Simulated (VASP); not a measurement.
# Y (Im-3m) in VASP: a series of runs

Y is run at these levels: RPBE; tasks: single point, relaxation of cell and atoms.

Program: VASP 6.6.1. These are calculated values, not measurements. Logs are shortened: lines on timing, memory, paths and dates and some standing lists are left out, and cuts for length are marked.

## Step 1: The cell of the first run

Symmetry: Im-3m, No. 229, cubic system. The conventional cell has a = 4.100 Å, b = 4.100 Å, c = 4.100 Å, α = 90.00°, β = 90.00°, γ = 90.00°. Y (site symmetry m-3m) has 14 Y at 3.55 to 4.10 Å within 4.7 Å.

This isn't the form of Y at room conditions, which is hcp.

## Step 2: Single point, RPBE

Contents of INCAR:

```
SYSTEM = Y
PREC = Accurate ; ENCUT = 500
EDIFF = 1E-6 ; ISMEAR = -1
SIGMA = 0.1 ; LREAL = .FALSE.
LASPH = .TRUE. ; NELM = 120
ALGO = Normal ; ISIF = 2
LWAVE = .FALSE. ; LCHARG = .FALSE.
GGA = RP ; NBANDS = 12
GGA_COMPAT = .FALSE.
```

Contents of KPOINTS:

```
Automatic mesh
0
G
  11 11 11
  0 0 0
```

Contents of POSCAR:

```
Y
1.0
   -2.0498736095      2.0498736095      2.0498736095
    2.0498736095     -2.0498736095      2.0498736095
    2.0498736095      2.0498736095     -2.0498736095
Y
1
Direct
    0.0000000000      0.0000000000      0.0000000000
```

Potentials or basis: VASP PAW PBE potentials, release 64 (Y_sv).

Started as:

```bash
> cat potpaw_PBE.64/Y_sv/POTCAR > POTCAR
> mpirun -np 1 vasp_std > vasp.out
```

OUTCAR:

```text
SYSTEM = Y
   PREC = Accurate
   ENCUT = 500
   EDIFF = 1E-6
   ISMEAR = -1
   LREAL = .FALSE.
   LASPH = .TRUE.
   NELM = 120
   ISIF = 2
   GGA = RP

 ion  position               nearest neighbor table
   1  0.000  0.000  0.000-

  LATTYP: Found a body centered cubic cell.
 ALAT       =     4.0997472190

  Lattice vectors:

 A1 = (  -2.0498736095,   2.0498736095,   2.0498736095)
 A2 = (   2.0498736095,  -2.0498736095,   2.0498736095)
 A3 = (   2.0498736095,   2.0498736095,  -2.0498736095)

Analysis of symmetry for initial positions (statically):
=====================================================================
 Subroutine PRICEL returns:
 Original cell was already a primitive cell.

 Routine SETGRP: Setting up the symmetry group for a
 body centered cubic supercell.

 Subroutine GETGRP returns: Found 48 space group operations
 (whereof 48 operations were pure point group operations)
 out of a pool of 48 trial point group operations.

The static configuration has the point symmetry O_h .

Analysis of symmetry for dynamics (positions and initial velocities):
=====================================================================
 Subroutine PRICEL returns:
 Original cell was already a primitive cell.

 Routine SETGRP: Setting up the symmetry group for a
 body centered cubic supercell.

 Subroutine GETGRP returns: Found 48 space group operations
 (whereof 48 operations were pure point group operations)
 out of a pool of 48 trial point group operations.

The dynamic configuration has the point symmetry O_h .

 Subroutine INISYM returns: Found 48 space group operations
 (whereof 48 operations are pure point group operations),
 and found     1 'primitive' translations

----------------------------------------------------------------------------------------

                                     Primitive cell

  volume of cell :      34.4541

  direct lattice vectors                    reciprocal lattice vectors
    -2.049873610  2.049873610  2.049873610     0.000000000  0.243917477  0.243917477
     2.049873610 -2.049873610  2.049873610     0.243917477  0.000000000  0.243917477
     2.049873610  2.049873610 -2.049873610     0.243917477  0.243917477  0.000000000

  length of vectors
     3.550485241  3.550485241  3.550485241     0.344951405  0.344951405  0.344951405

  position of ions in fractional coordinates (direct lattice)
     0.000000000  0.000000000  0.000000000

  ion indices of the primitive-cell ions
   primitive index   ion index
                 1           1

----------------------------------------------------------------------------------------

 KPOINTS: Automatic mesh

Automatic generation of k-mesh.
 Grid dimensions read from file:
 generate k-points for:   11   11   11

 Generating k-lattice:

  Cartesian coordinates                     Fractional coordinates (reciprocal lattice)
     0.000000000  0.022174316  0.022174316     0.090909091  0.000000000  0.000000000
     0.022174316  0.000000000  0.022174316     0.000000000  0.090909091  0.000000000
     0.022174316  0.022174316  0.000000000     0.000000000  0.000000000  0.090909091

  Length of vectors
     0.031359219  0.031359219  0.031359219

  Shift w.r.t. Gamma in fractional coordinates (k-lattice)
     0.000000000  0.000000000  0.000000000

 Subroutine IBZKPT returns following result:
 ===========================================

 Found     56 irreducible k-points:

 Following reciprocal coordinates:
            Coordinates               Weight
  0.000000  0.000000  0.000000      1.000000
  0.090909  0.000000  0.000000     12.000000
  0.181818  0.000000  0.000000     12.000000
  0.272727  0.000000  0.000000     12.000000
  0.363636  0.000000  0.000000     12.000000
  0.454545  0.000000  0.000000     12.000000
[... 16 lines left out ...]
  0.272727  0.181818  0.090909     48.000000
  0.363636  0.181818  0.090909     24.000000
 [... further k-points ...]
   k-points           NKPTS =     56   k-points in BZ     NKDIM =     56   number of bands    NBANDS=     12
   number of dos      NEDOS =    301   number of ions     NIONS =      1
   total plane-waves  NPLWV =  21952
   dimension x,y,z NGX =    28 NGY =   28 NGZ =   28
   dimension x,y,z NGXF=    56 NGYF=   56 NGZF=   56
   ions per type =               1
   NGX,Y,Z   is equivalent  to a cutoff of  13.11, 13.11, 13.11 a.u.
   NGXF,Y,Z  is equivalent  to a cutoff of  26.22, 26.22, 26.22 a.u.
 SYSTEM =  Y
   PREC   = accura    normal or accurate (medium, high low for compatibility)
   ISTART =      0    job   : 0-new  1-cont  2-samecut
   ICHARG =      2    charge: 1-file 2-atom 10-const
   ISPIN  =      1    spin polarized calculation?
   LNONCOLLINEAR =      F non collinear calculations
   LSORBIT =      F    spin-orbit coupling
   LASPH  =      T    aspherical Exc in radial PAW
   ENCUT  =  500.0 eV  36.75 Ry    6.06 a.u.   6.47  6.47  6.47*2*pi/ulx,y,z
   NELM   =    120;   NELMIN=  2; NELMDL= -5     # of ELM steps
   EDIFF  = 0.1E-05   stopping-criterion for ELM
   LREAL  =      F    real-space projection
   EDIFFG = 0.1E-04   stopping-criterion for IOM
   NSW    =      0    number of steps for IOM
   IBRION =     -1    ionic relax: 0-MD 1-quasi-New 2-CG
   NFREE  =      0    steps in history (QN), initial steepest desc. (CG)
   ISIF   =      2    stress and relaxation
   ISYM   =      2    0-nonsym 1-usesym 2-fastsym
   POTIM  = 0.5000    time-step for ionic-motion
   TEBEG  =    0.0;   TEEND  =   0.0 temperature during run
   PSTRESS=    0.0 pullay stress
   NELECT =      11.0000    total number of electrons
   NUPDOWN=      -1.0000    fix difference up-down
   EMIN   =  10.00;   EMAX   =-10.00  energy-range for DOS
   EFERMI =   0.00;   METHOD = LEGACY
   ISMEAR =    -1;   SIGMA  =   0.10  broadening in eV -4-tet -1-fermi 0-gaus
   EFERMI_NEDOS =   21; number of points for ismear=-14 and -15
   IALGO  =     38    algorithm
   IMIX   =      4    mixing-type and parameters
     AMIX     =   0.40;   BMIX     =  1.00
     AMIX_MAG =   1.60;   BMIX_MAG =  1.00
  volume/ion in A,a.u.               =      34.45       232.51
  Fermi-wavevector in a.u.,A,eV,Ry     =   1.118902  2.114418 17.033695  1.251941
  Thomas-Fermi vector in A             =   2.255537
   LORBIT       =      0    0 simple, 1 ext, 2 COOP (PROOUT), +10 PAW based schemes
   GGA     = RP    functional components
   LHFCALC =     F    Hartree Fock is set to
   AEXX    =    0.0000 exact exchange contribution
   IVDW    =     0    specifies the selected vdW correction
   LEPSILON=     F    determine dielectric tensor
   LRPA    =     F    only Hartree local field effects (RPA)
 non-spin polarized calculation
  energy-cutoff  :      500.00
  volume of cell :       34.45
 maximum number of plane-waves:       911
 NGX is ok and might be reduce to    28

 number of electron      10.9999999 magnetization

 Free energy of the ion-electron system (eV)
  ---------------------------------------------------
  ext. energy  EPLUGINS =         0.00000000
  ---------------------------------------------------
  free energy    TOTEN  =        -6.03441074 eV

  energy without entropy =       -5.95250559  energy(sigma->0) =       -5.99345816

 E-fermi :   2.9986     XC(G=0):  -9.1549

 val. band max:        2.9805515316   @ k =   0.2727   0.2727   0.0909
 cond. band min:       3.0221282649   @ k =  -0.3636   0.3636   0.1818
 fundamental gap:      0.0415767333
 Fermi energy:         2.9986365930

 k-point     1 :       0.0000    0.0000    0.0000
  band No.  band energies     occupation
      1     -40.0209      2.00000
      2     -19.7486      2.00000
      3     -19.7486      2.00000
      4     -19.7486      2.00000
      5      -1.7176      2.00000
      6       4.6442      0.00000
      7       4.6442      0.00000
      8       4.6442      0.00000
      9       6.4379      0.00000
     10       6.4379      0.00000
     11      13.0603      0.00000
     12      13.0603      0.00000

 k-point     2 :       0.0909    0.0000    0.0000
  band No.  band energies     occupation
      1     -40.0166      2.00000
      2     -19.7869      2.00000
      3     -19.7607      2.00000
      4     -19.7487      2.00000
      5      -1.5147      2.00000
      6       4.4980      0.00000
      7       4.5680      0.00000
      8       4.8384      0.00000
      9       6.2337      0.00000
     10       6.4362      0.00000
     11      13.2324      0.00000
     12      13.4456      0.00000

 k-point     3 :       0.1818    0.0000    0.0000
  band No.  band energies     occupation
      1     -40.0052      2.00000
      2     -19.8881      2.00000
      3     -19.7929      2.00000
      4     -19.7491      2.00000
      5      -0.9440      2.00000
      6       4.1456      0.00002
      7       4.2208      0.00001
      8       5.4070      0.00000
      9       6.0446      0.00000
     10       6.4622      0.00000
     11      13.3724      0.00000
     12      14.1149      0.00000

 k-point     4 :       0.2727    0.0000    0.0000
  band No.  band energies     occupation
      1     -39.9902      2.00000
      2     -20.0172      2.00000
      3     -19.8348      2.00000
      4     -19.7496      2.00000
      5      -0.1329      2.00000
      6       3.7065      0.00168
      7       3.7487      0.00111
      8       6.1646      0.00000
      9       6.3006      0.00000
     10       6.5688      0.00000
     11      12.6729      0.00000
     12      13.0820      0.00000

 k-point     5 :       0.3636    0.0000    0.0000
  band No.  band energies     occupation
      1     -39.9763      2.00000
      2     -20.1327      2.00000
      3     -19.8728      2.00000
      4     -19.7501      2.00000
      5       0.6497      2.00000
      6       3.4301      0.02640
      7       3.4323      0.02582
      8       6.3492      0.00000
      9       6.7613      0.00000
     10       7.3997      0.00000
     11      11.5794      0.00000
     12      11.6514      0.00000

 k-point     6 :       0.4545    0.0000    0.0000
  band No.  band energies     occupation
      1     -39.9681      2.00000
      2     -20.2000      2.00000
      3     -19.8953      2.00000
      4     -19.7504      2.00000
      5       1.0570      2.00000
      6       3.2567      0.14074
      7       3.5410      0.00879
      8       6.3780      0.00000
      9       6.9417      0.00000
     10       8.3532      0.00000
     11      10.6442      0.00000
     12      10.9830      0.00000

 k-point     7 :       0.0909    0.0909    0.0000
  band No.  band energies     occupation
      1     -40.0088      2.00000
      2     -19.8566      2.00000
      3     -19.7739      2.00000
      4     -19.7579      2.00000
      5      -1.1264      2.00000
      6       4.2825      0.00001
      7       4.3104      0.00000
      8       5.2402      0.00000
      9       5.9770      0.00000
     10       6.5172      0.00000
     11      13.5446      0.00000
     12      13.9364      0.00000

 k-point     8 :       0.1818    0.0909    0.0000
  band No.  band energies     occupation
      1     -39.9956      2.00000
      2     -19.9662      2.00000
      3     -19.8127      2.00000
      4     -19.7621      2.00000
      5      -0.4227      2.00000
      6       3.8492      0.00040
      7       3.9139      0.00021
      8       5.9003      0.00000
      9       5.9980      0.00000
     10       6.6616      0.00000
     11      13.2311      0.00000
     12      13.7868      0.00000
[... 166 lines left out ...]
 k-point    20 :       0.3636    0.0909    0.0909
  band No.  band energies     occupation
      1     -39.9669      2.00000
      2     -20.1664      2.00000
      3     -19.9165      2.00000
      4     -19.7857      2.00000
      5       1.4573      2.00000
      6       3.0920      0.56448
      7       3.3115      0.08392
      8       6.5438      0.00000
      9       6.9765      0.00000
     10       8.8498      0.00000
     11       9.9275      0.00000
     12      11.4175      0.00000

 k-point    21 :      -0.0909    0.0909    0.0909
  band No.  band energies     occupation
      1     -40.0125      2.00000
      2     -19.7992      2.00000
      3     -19.7729      2.00000
      4     -19.7729      2.00000
      5      -1.3160      2.00000
      6       4.5521      0.00000
      7       4.5521      0.00000
      8       4.8420      0.00000
      9       5.7638      0.00000
     10       6.6652      0.00000
     11      13.6526      0.00000
     12      13.8091      0.00000

 k-point    22 :       0.1818    0.1818    0.0909
  band No.  band energies     occupation
      1     -39.9755      2.00000
      2     -20.1038      2.00000
      3     -19.8637      2.00000
      4     -19.8080      2.00000
      5       1.0371      2.00000
      6       3.0815      0.60769
      7       3.2178      0.20099
      8       6.5005      0.00000
      9       6.8234      0.00000
     10       8.0001      0.00000
     11      11.2978      0.00000
     12      12.7100      0.00000

 k-point    23 :       0.2727    0.1818    0.0909
  band No.  band energies     occupation
      1     -39.9675      2.00000
      2     -20.1252      2.00000
      3     -19.9247      2.00000
      4     -19.8187      2.00000
      5       1.7549      1.99999
      6       2.9296      1.33223
      7       3.0935      0.55842
      8       6.6445      0.00000
      9       6.9558      0.00000
     10       9.0053      0.00000
     11       9.7338      0.00000
     12      11.8964      0.00000

 k-point    24 :       0.3636    0.1818    0.0909
  band No.  band energies     occupation
      1     -39.9645      2.00000
      2     -20.1260      2.00000
      3     -19.9556      2.00000
      4     -19.8216      2.00000
      5       1.9731      1.99993
      6       2.9482      1.24700
      7       3.1327      0.41475
      8       6.6817      0.00000
      9       7.0113      0.00000
     10       9.0195      0.00000
     11       9.5658      0.00000
     12      11.5095      0.00000

 [... further k-points ...]
[... 5 lines left out ...]
  --------------------------------------------------------------------------------------
  -------------------------------------------------------------------------------------
  Total       -0.0266401     -0.0266401     -0.0266401      0.0000000      0.0000000      0.0000000
  in kB       -1.2388097     -1.2388097     -1.2388097      0.0000000      0.0000000      0.0000000
  external PRESSURE =      -1.2388097 kB  Pullay stress =       0.0000000 kB

 VOLUME and BASIS-vectors are now :
 -----------------------------------------------------------------------------
  energy-cutoff  :      500.00
  volume of cell :       34.45
      direct lattice vectors                 reciprocal lattice vectors
    -2.049873610  2.049873610  2.049873610     0.000000000  0.243917477  0.243917477
     2.049873610 -2.049873610  2.049873610     0.243917477  0.000000000  0.243917477
     2.049873610  2.049873610 -2.049873610     0.243917477  0.243917477  0.000000000

 POSITION                                       TOTAL-FORCE (eV/Angst)
 -----------------------------------------------------------------------------------
      0.00000      0.00000      0.00000        -0.000000      0.000000     -0.000000
 -----------------------------------------------------------------------------------
    total drift:                               -0.000000     -0.000000     -0.000000

  FREE ENERGIE OF THE ION-ELECTRON SYSTEM (eV)
  ---------------------------------------------------
  free  energy   TOTEN  =        -6.0344107425 eV

  energy  without entropy=       -5.9525055852  energy(sigma->0) =       -5.99345816
```

It took 18 s on 1 thread of Intel Xeon 8481C, shared host; peak memory 0.18 GiB.

Results:

```yaml
Free_energy: -6.0344 eV
Pressure: -0.1 GPa
Band_gap_on_the_k_mesh: zero (an odd number of electrons rules out a gap without spin polarisation)
```

Caveat: the PAW data sets were made with another functional, which shifts forces and pressure a little.

## Step 3: Relaxation of cell and atoms, RPBE

This run uses another cell than the first one, of 33.01 Å³/atom.

Contents of INCAR:

```
PREC = Accurate
ENCUT = 500
EDIFF = 1E-7
ISMEAR = -1
SIGMA = 0.1
LREAL = F
LASPH = T
NELM = 120
ALGO = Normal
ISIF = 3
LWAVE = F
LCHARG = F
GGA = RP
IBRION = 2
NSW = 80
EDIFFG = -0.01
GGA_COMPAT = F
NELMIN = 4
```

Contents of KPOINTS:

```
regular mesh
0
Gamma
  11 11 11
```

Contents of POSCAR:

```
Y
1.0
   -2.0208580385      2.0208580385      2.0208580385
    2.0208580385     -2.0208580385      2.0208580385
    2.0208580385      2.0208580385     -2.0208580385
Y
1
Direct
    0.0000000000      0.0000000000      0.0000000000
```

Potentials or basis: VASP PAW PBE potentials, release 64 (Y_sv).

Started as:

```bash
> cat potpaw_PBE.64/Y_sv/POTCAR > POTCAR
> mpirun -np 1 vasp_std > vasp.out
```

Wall time 40 s (1 thread of Intel Xeon 8481C, shared host); peak memory 0.19 GiB.

The run converged. Its results:

```
Free energy                           : -6.0343 eV
Relaxed volume                        : 34.39 Å³/atom
Relaxed cell                          : a = 3.548 Å, b = 3.548 Å, c = 3.548 Å, α = 109.47°, β = 109.47°, γ = 109.47°
Space group after relaxing (to 0.1 Å) : Im-3m (No. 229)
Energy gained by relaxing             : 6.4 meV/atom
Ionic steps                           : 3
Pressure after relaxing               : 0.0 GPa
Band gap on the k mesh                : zero (an odd number of electrons rules out a gap without spin polarisation)
```

Step by step:
| step | energy change (eV) | largest force (eV/Å) | pressure (GPa) | volume (Å³) |
| --- | --- | --- | --- | --- |
| 1 | 0.0000 | 0.0000 | 1.55 | 33.01 |
| 2 | -0.0063 | 0.0000 | -0.17 | 34.56 |
| 3 | -0.0064 | 0.0000 | -0.01 | 34.39 |

Final structure:
```
Y
1.0
    -2.04856    2.04856    2.04856
     2.04856   -2.04856    2.04856
     2.04856    2.04856   -2.04856
Y
1
Cartesian
  0.0000 0.0000 0.0000
```

Levels at points of the mesh, in eV from the Fermi level:
| k point | band 1 | band 2 | band 3 | band 4 | band 5 | band 6 | band 7 | band 8 | band 9 |
| --- | --- | --- | --- | --- | --- | --- | --- | --- | --- |
| (0.00, 0.00, 0.00) | -43.02 | -22.74 | -22.74 | -22.74 | -4.72 | 1.65 | 1.65 | 1.65 | 3.44 |

Caveat: the PAW data sets were made with another functional, which shifts forces and pressure a little.

The gap in the log of VASP goes by the Fermi energy; the results here count the filled bands.